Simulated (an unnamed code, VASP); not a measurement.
**One calculation of Sc2GaBiO2, two programs**

INCAR

```
SYSTEM = Sc2GaBiO2
PREC = Accurate
ENCUT = 600
EDIFF = 1E-6
ISMEAR = 0
SIGMA = 0.15
LREAL = .False.
LASPH = .True.
NELM = 60
ALGO = Normal
ISIF = 3
LWAVE = .False.
LCHARG = .False.
GGA = PE
IBRION = 2
NSW = 36
EDIFFG = -0.08
```

File KPOINTS:

```
Automatic mesh
0
Gamma
  4 4 2
  0 0 0
```

POSCAR

```
Sc2GaBiO2
1.0
    3.8309938600      0.0000000000      0.0000000000
   -1.9154969300      3.3177380100      0.0000000000
    0.0000000000      0.0000000000      8.1972528900
Sc Ga Bi O
2 1 1 2
Direct
    0.6666666700      0.3333333300      0.2435020100
    0.3333333300      0.6666666700      0.7564979900
    0.0000000000      0.0000000000      0.5000000000
    0.0000000000      0.0000000000      0.0000000000
    0.6666666700      0.3333333300      0.7625210300
    0.3333333300      0.6666666700      0.2374789700
```

Input for the unnamed code:

```yaml
crystal:
  lattice:
    - [3.83099386, 0.0, 0.0]
    - [-1.91549693, 3.31773801, 0.0]
    - [0.0, 0.0, 8.19725289]
  atoms:
    - { symbol: Sc, position: [0.66666667, 0.33333333, 0.24350201] }
    - { symbol: Sc, position: [0.33333333, 0.66666667, 0.75649799] }
    - { symbol: Ga, position: [0.0, 0.0, 0.5] }
    - { symbol: Bi, position: [0.0, 0.0, 0.0] }
    - { symbol: O, position: [0.66666667, 0.33333333, 0.76252103] }
    - { symbol: O, position: [0.33333333, 0.66666667, 0.23747897] }
basis:
  ecutwfc: 420
kpoints:
  mp_grid: { grid: [4, 4, 2] }
hamiltonian:
  xc: pbe
scf:
  occupations: { method: gaussian, width: 0.15 }
  lower_state_search: "off"
output:
  forces: true
  stress: true
  eigenvalues: true
relax:
  adjacent_minimum: "off"
  f_tol: 0.08
  max_steps: 16
  cell: { stress_tol: 0.8 }
```

Change from the starting cell: species swapped into the SrEuP2Pt2 type (P-3m1, No. 164).

Alike in both runs: task relaxation of cell and atoms; functional PBE; k mesh 4 × 4 × 2; occupations gaussian, width 0.15 eV; no spin polarisation.

```csv
,VASP,unnamed code
version,VASP 6.6.1,unnamed code
potentials or method,"VASP PAW PBE potentials, release 64 (Sc_sv, Ga_d, Bi_d, O)","scalar-relativistic, plane waves, PAW"
plane-wave cutoff (eV),600,420
valence electrons in the cell,62,62
```

|  | VASP | unnamed code | unnamed code less VASP |
| --- | --- | --- | --- |
| gap on the k mesh at the Fermi level, each at its own relaxed structure (eV) | none | none | - |
| relaxed volume (Å³/atom) | 18.72 | 19.65 | +0.932 |
| relaxed length of the cell vector where the two differ most in proportion (Å) | 10.854 | 11.525 | +0.6703 |

A gap of «none» marks a metal or a gap that the smearing closes. One of these differences is far larger than is usual between the two programs; its cause wasn't traced.

The k mesh is coarse, so the values compare programs but aren't converged. Neither program's run includes spin-orbit coupling.

Cost of the runs:

- unnamed code: 152 s of wall time on 1 thread of an Intel Xeon at 2.5 GHz (Skylake/Cascade Lake), started by `dft run input.yaml --threads 1 --pin off --max-ram 2560MiB --backend cpu --events-out ev --progress --plain --runs-dir out`.

Each time is that of a single run on a shared host, so it is rough. The unnamed code's time covers its whole relaxation, of 14 steps. The unnamed code was a development build. These times show the scale of the cost.
